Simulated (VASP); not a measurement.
# Mg2O (R-3m) in VASP: single point with PBE

Aim: the single point of Mg2O with PBE.

All numbers are computed with VASP 6.6.1; they aren't measurements. Logs are shortened: lines on timing, memory, paths and dates and some standing lists are left out, and cuts for length are marked.

**1. The cell of the first run**

The structure is trigonal, space group R-3m (No. 166). The conventional cell has a = 6.127 Å, b = 6.127 Å, c = 17.382 Å, α = 90.00°, β = 90.00°, γ = 120.00°. Mg (site symmetry 2/m) has 2 O at 1.90 Å within 2.5 Å. Mg (site symmetry -3m) has 6 Mg at 3.39 Å and 8 O at 3.60 to 4.16 Å within 4.5 Å. Within 2.5 Å of O (site symmetry 3m) lie 3 Mg at 1.90 Å.

The cell was generated, and may not be a known phase.

**2. Single point, PBE**

Input file INCAR:

```
PREC = Accurate
ENCUT = 600
EDIFF = 1E-6
ISMEAR = 0
SIGMA = 0.2
LREAL = F
LASPH = T
NELM = 120
ALGO = Normal
ISIF = 2
LWAVE = F
LCHARG = T
GGA = PE
LELF = T
LVHAR = T
NBANDS = 19
GGA_COMPAT = F
```

Input file KPOINTS:

```
Automatic mesh
0
Gamma
  4 4 4
```

Input file POSCAR:

```
Mg2O
1.0
    3.0633270033      1.7686126682      5.7938579155
   -3.0633270033      1.7686126682      5.7938579155
    0.0000000000     -3.5372253417      5.7938579138
Mg O
4 2
Direct
    0.0000000000      0.0000000000      0.5000000000
    0.5000000000      0.0000000000      0.0000000000
    0.0000000000      0.5000000000      0.0000000000
    0.0000000000      0.0000000000      0.0000000000
    0.7929982628      0.7929982628      0.7929982628
    0.2070017372      0.2070017372      0.2070017372
```

Potentials or basis: VASP PAW PBE potentials, release 64 (Mg, O).

Run with:

```bash
cat potpaw_PBE.64/Mg/POTCAR potpaw_PBE.64/O/POTCAR > POTCAR
mpirun -np 1 vasp_std > vasp.out
```

OUTCAR:

```text
PREC = Accurate
   ENCUT = 600
   EDIFF = 1E-6
   ISMEAR = 0
   LREAL = F
   LASPH = T
   NELM = 120
   ISIF = 2
   GGA = PE

 ion  position               nearest neighbor table
   1  0.000  0.000  0.500-   5 1.90   6 1.90   2 3.06   3 3.06   3 3.06   2 3.06   4 3.39   4 3.39

   2  0.500  0.000  0.000-   5 1.90   6 1.90   1 3.06   1 3.06   3 3.06   3 3.06   4 3.39   4 3.39

   3  0.000  0.500  0.000-   5 1.90   6 1.90   1 3.06   1 3.06   2 3.06   2 3.06   4 3.39   4 3.39

   4  0.000  0.000  0.000-   1 3.39   1 3.39   3 3.39   2 3.39   3 3.39   2 3.39
   5  0.793  0.793  0.793-   2 1.90   3 1.90   1 1.90
   6  0.207  0.207  0.207-   2 1.90   3 1.90   1 1.90

  LATTYP: Found a trigonal (rhomboedric) cell.
 ALAT       =     6.7882805367
 COS(alpha) =     0.5927161867

  Lattice vectors:

 A1 = (   3.0633270033,   1.7686126682,   5.7938579155)
 A2 = (  -3.0633270033,   1.7686126682,   5.7938579155)
 A3 = (   0.0000000000,  -3.5372253417,   5.7938579138)

Analysis of symmetry for initial positions (statically):
=====================================================================
 Subroutine PRICEL returns:
 Original cell was already a primitive cell.

 Routine SETGRP: Setting up the symmetry group for a
 trigonal (rhombohedral) supercell.

 Subroutine GETGRP returns: Found 12 space group operations
 (whereof 12 operations were pure point group operations)
 out of a pool of 12 trial point group operations.

The static configuration has the point symmetry D_3d.

Analysis of symmetry for dynamics (positions and initial velocities):
=====================================================================
 Subroutine PRICEL returns:
 Original cell was already a primitive cell.

 Routine SETGRP: Setting up the symmetry group for a
 trigonal (rhombohedral) supercell.

 Subroutine GETGRP returns: Found 12 space group operations
 (whereof 12 operations were pure point group operations)
 out of a pool of 12 trial point group operations.

The dynamic configuration has the point symmetry D_3d.

 Subroutine INISYM returns: Found 12 space group operations
 (whereof 12 operations are pure point group operations),
 and found     1 'primitive' translations

----------------------------------------------------------------------------------------

                                     Primitive cell

  volume of cell :     188.3411

  direct lattice vectors                    reciprocal lattice vectors
     3.063327003  1.768612668  5.793857916     0.163221230  0.094235821  0.057532190
    -3.063327003  1.768612668  5.793857916    -0.163221230  0.094235821  0.057532190
     0.000000000 -3.537225342  5.793857914     0.000000000 -0.188471642  0.057532190

  length of vectors
     6.788280537  6.788280537  6.788280537     0.197057130  0.197057130  0.197057130

  position of ions in fractional coordinates (direct lattice)
     0.000000000  0.000000000  0.500000000
     0.500000000  0.000000000  0.000000000
     0.000000000  0.500000000  0.000000000
     0.000000000  0.000000000  0.000000000
     0.792998263  0.792998263  0.792998263
     0.207001737  0.207001737  0.207001737

  ion indices of the primitive-cell ions
   primitive index   ion index
                 1           1
                 2           2
                 3           3
                 4           4
                 5           5
                 6           6

----------------------------------------------------------------------------------------

 KPOINTS: Automatic mesh

Automatic generation of k-mesh.
 Grid dimensions read from file:
 generate k-points for:    4    4    4

 Generating k-lattice:

  Cartesian coordinates                     Fractional coordinates (reciprocal lattice)
     0.040805307  0.023558955  0.014383047     0.250000000  0.000000000  0.000000000
    -0.040805307  0.023558955  0.014383047     0.000000000  0.250000000  0.000000000
     0.000000000 -0.047117910  0.014383047     0.000000000  0.000000000  0.250000000

  Length of vectors
     0.049264283  0.049264283  0.049264283

  Shift w.r.t. Gamma in fractional coordinates (k-lattice)
     0.000000000  0.000000000  0.000000000

 Subroutine IBZKPT returns following result:
 ===========================================

 Found     13 irreducible k-points:

 Following reciprocal coordinates:
            Coordinates               Weight
  0.000000  0.000000  0.000000      1.000000
  0.250000  0.000000 -0.000000      6.000000
  0.500000  0.000000 -0.000000      3.000000
  0.250000  0.250000 -0.000000      6.000000
  0.500000  0.250000 -0.000000     12.000000
 -0.250000  0.250000  0.000000      6.000000
  0.500000  0.500000 -0.000000      3.000000
  0.250000  0.250000  0.250000      2.000000
  0.500000  0.250000  0.250000      6.000000
 -0.250000  0.250000  0.250000      6.000000
  0.500000  0.500000  0.250000      6.000000
 -0.250000  0.500000  0.250000      6.000000
  0.500000  0.500000  0.500000      1.000000
   k-points           NKPTS =     13   k-points in BZ     NKDIM =     13   number of bands    NBANDS=     19
   number of dos      NEDOS =    301   number of ions     NIONS =      6
   total plane-waves  NPLWV = 157464
   dimension x,y,z NGX =    54 NGY =   54 NGZ =   54
   dimension x,y,z NGXF=   108 NGYF=  108 NGZF=  108
   ions per type =               4   2
   NGX,Y,Z   is equivalent  to a cutoff of  13.22, 13.22, 13.22 a.u.
   NGXF,Y,Z  is equivalent  to a cutoff of  26.45, 26.45, 26.45 a.u.
 SYSTEM =  unknown system
   PREC   = accura    normal or accurate (medium, high low for compatibility)
   ISTART =      0    job   : 0-new  1-cont  2-samecut
   ICHARG =      2    charge: 1-file 2-atom 10-const
   ISPIN  =      1    spin polarized calculation?
   LNONCOLLINEAR =      F non collinear calculations
   LSORBIT =      F    spin-orbit coupling
   LASPH  =      T    aspherical Exc in radial PAW
   ENCUT  =  600.0 eV  44.10 Ry    6.64 a.u.  13.56 13.56 13.56*2*pi/ulx,y,z
   NELM   =    120;   NELMIN=  2; NELMDL= -5     # of ELM steps
   EDIFF  = 0.1E-05   stopping-criterion for ELM
   LREAL  =      F    real-space projection
   EDIFFG = 0.1E-04   stopping-criterion for IOM
   NSW    =      0    number of steps for IOM
   IBRION =     -1    ionic relax: 0-MD 1-quasi-New 2-CG
   NFREE  =      0    steps in history (QN), initial steepest desc. (CG)
   ISIF   =      2    stress and relaxation
   ISYM   =      2    0-nonsym 1-usesym 2-fastsym
   POTIM  = 0.5000    time-step for ionic-motion
   TEBEG  =    0.0;   TEEND  =   0.0 temperature during run
   PSTRESS=    0.0 pullay stress
   NELECT =      20.0000    total number of electrons
   NUPDOWN=      -1.0000    fix difference up-down
   EMIN   =  10.00;   EMAX   =-10.00  energy-range for DOS
   EFERMI =   0.00;   METHOD = LEGACY
   ISMEAR =     0;   SIGMA  =   0.20  broadening in eV -4-tet -1-fermi 0-gaus
   EFERMI_NEDOS =   21; number of points for ismear=-14 and -15
   IALGO  =     38    algorithm
   IMIX   =      4    mixing-type and parameters
     AMIX     =   0.40;   BMIX     =  1.00
     AMIX_MAG =   1.60;   BMIX_MAG =  1.00
  volume/ion in A,a.u.               =      31.39       211.83
  Fermi-wavevector in a.u.,A,eV,Ry     =   0.775240  1.464992  8.177071  0.600998
  Thomas-Fermi vector in A             =   1.877466
   LORBIT       =      0    0 simple, 1 ext, 2 COOP (PROOUT), +10 PAW based schemes
   GGA     = PE    functional components
   LHFCALC =     F    Hartree Fock is set to
   AEXX    =    0.0000 exact exchange contribution
   IVDW    =     0    specifies the selected vdW correction
   LEPSILON=     F    determine dielectric tensor
   LRPA    =     F    only Hartree local field effects (RPA)
 non-spin polarized calculation
 Gauss-broadening in eV      SIGMA  =   0.20
  energy-cutoff  :      600.00
  volume of cell :      188.34
 maximum number of plane-waves:      6305
   NGX = 27   NGY = 27   NGZ = 27

 number of electron      19.9999998 magnetization

 Free energy of the ion-electron system (eV)
  ---------------------------------------------------
  ext. energy  EPLUGINS =         0.00000000
  ---------------------------------------------------
  free energy    TOTEN  =       -21.56764283 eV

  energy without entropy =      -21.53148659  energy(sigma->0) =      -21.54956471

 E-fermi :   0.2817     XC(G=0):  -6.4103

 val. band max:        0.2295966491   @ k =   0.2500   0.0000  -0.0000
 cond. band min:       0.5172202070   @ k =  -0.2500   0.2500   0.0000
 fundamental gap:      0.2876235579
 Fermi energy:         0.2816930478

 k-point     1 :       0.0000    0.0000    0.0000
  band No.  band energies     occupation
      1     -18.3078      2.00000
      2     -18.0549      2.00000
      3      -4.6427      2.00000
      4      -4.6427      2.00000
      5      -4.0380      2.00000
      6      -4.0380      2.00000
[... 11 lines left out ...]
     18       4.6492      0.00000
     19       5.1328      0.00000

 k-point     2 :       0.2500    0.0000   -0.0000
  band No.  band energies     occupation
      1     -18.2758      2.00000
      2     -18.0874      2.00000
      3      -4.7039      2.00000
      4      -4.6930      2.00000
      5      -4.3623      2.00000
      6      -3.9872      2.00000
[... 11 lines left out ...]
     18       4.7045      0.00000
     19       5.3436      0.00000

 k-point     3 :       0.5000    0.0000   -0.0000
  band No.  band energies     occupation
      1     -18.2238      2.00000
      2     -18.1400      2.00000
      3      -4.7577      2.00000
      4      -4.7564      2.00000
      5      -4.4860      2.00000
      6      -3.9454      2.00000
[... 192 lines left out ...]
      1     -18.2237      2.00000
      2     -18.1400      2.00000
      3      -4.8605      2.00000
      4      -4.7275      2.00000
      5      -4.4275      2.00000
      6      -3.9368      2.00000
[... 11 lines left out ...]
     18       5.1699      0.00000
     19       6.0370      0.00000

 k-point    13 :       0.5000    0.5000    0.5000
  band No.  band energies     occupation
      1     -18.3068      2.00000
      2     -18.0554      2.00000
      3      -4.6474      2.00000
      4      -4.6474      2.00000
      5      -4.1841      2.00000
      6      -4.0515      2.00000
[... 11 lines left out ...]
     18       4.8214      0.00000
     19       5.7452      0.00000

------------------------ aborting loop because EDIFF is reached ----------------------------------------

  FORCE on cell =-STRESS in cart. coord.  units (eV):
  Direction    XX          YY          ZZ          XY          YZ          ZX
  --------------------------------------------------------------------------------------
  -------------------------------------------------------------------------------------
  Total        0.6969549      0.6969549      0.4717618      0.0000000      0.0000000      0.0000000
  in kB        5.9288449      5.9288449      4.0131755      0.0000000      0.0000000      0.0000000
  external PRESSURE =       5.2902884 kB  Pullay stress =       0.0000000 kB

 VOLUME and BASIS-vectors are now :
 -----------------------------------------------------------------------------
  energy-cutoff  :      600.00
  volume of cell :      188.34
      direct lattice vectors                 reciprocal lattice vectors
     3.063327003  1.768612668  5.793857916     0.163221230  0.094235821  0.057532190
    -3.063327003  1.768612668  5.793857916    -0.163221230  0.094235821  0.057532190
     0.000000000 -3.537225342  5.793857914     0.000000000 -0.188471642  0.057532190

 POSITION                                       TOTAL-FORCE (eV/Angst)
 -----------------------------------------------------------------------------------
      0.00000     -1.76861      2.89693         0.000000      0.000000      0.000000
      1.53166      0.88431      2.89693        -0.000000      0.000000     -0.000000
     -1.53166      0.88431      2.89693        -0.000000     -0.000000      0.000000
      0.00000      0.00000      0.00000         0.000000      0.000000      0.000000
      0.00000     -0.00000     13.78356         0.000000     -0.000000      0.061943
      0.00000     -0.00000      3.59802         0.000000      0.000000     -0.061943
 -----------------------------------------------------------------------------------
    total drift:                                0.000000     -0.000000      0.000000

  FREE ENERGIE OF THE ION-ELECTRON SYSTEM (eV)
  ---------------------------------------------------
  free  energy   TOTEN  =       -21.5676428323 eV

  energy  without entropy=      -21.5314865909  energy(sigma->0) =      -21.54956471
```

Wall time 2.2 min (1 thread of Intel Xeon (Emerald Rapids), shared host); peak memory 0.41 GiB.

What came out:

| Quantity | Value |
| --- | --- |
| Free energy | -21.5676 eV |
| Pressure | 0.5 GPa |
| Largest force | 0.062 eV/Å |
| Band gap on the k mesh | zero (bands 10 and 11 overlap by 0.78 eV) |

Forces in eV/Å, atoms in the order of the input:
```
Mg   0.000  0.000  0.000
Mg   0.000  0.000  0.000
Mg   0.000  0.000  0.000
Mg   0.000  0.000  0.000
O    0.000  0.000  0.062
O    0.000  0.000 -0.062
```

Levels at points of the mesh, in eV from the Fermi level:
```
           k point  band 8  band 9  band 10  band 11  band 12  band 13
(0.00, 0.00, 0.00)   -4.07   -3.03     0.68     0.79     1.15     1.15
(0.50, 0.00, 0.00)   -3.90   -2.17    -0.47     0.72     1.37     1.38
(0.50, 0.50, 0.00)   -3.87   -1.73    -0.74     0.27     0.79     1.22
(0.50, 0.50, 0.50)   -4.09   -1.72    -1.60     1.65     1.65     2.05
```

Caveat: semilocal functionals underestimate gaps, and a narrow one can read as zero.

The gap in the log of VASP goes by the Fermi energy; the results here count the filled bands.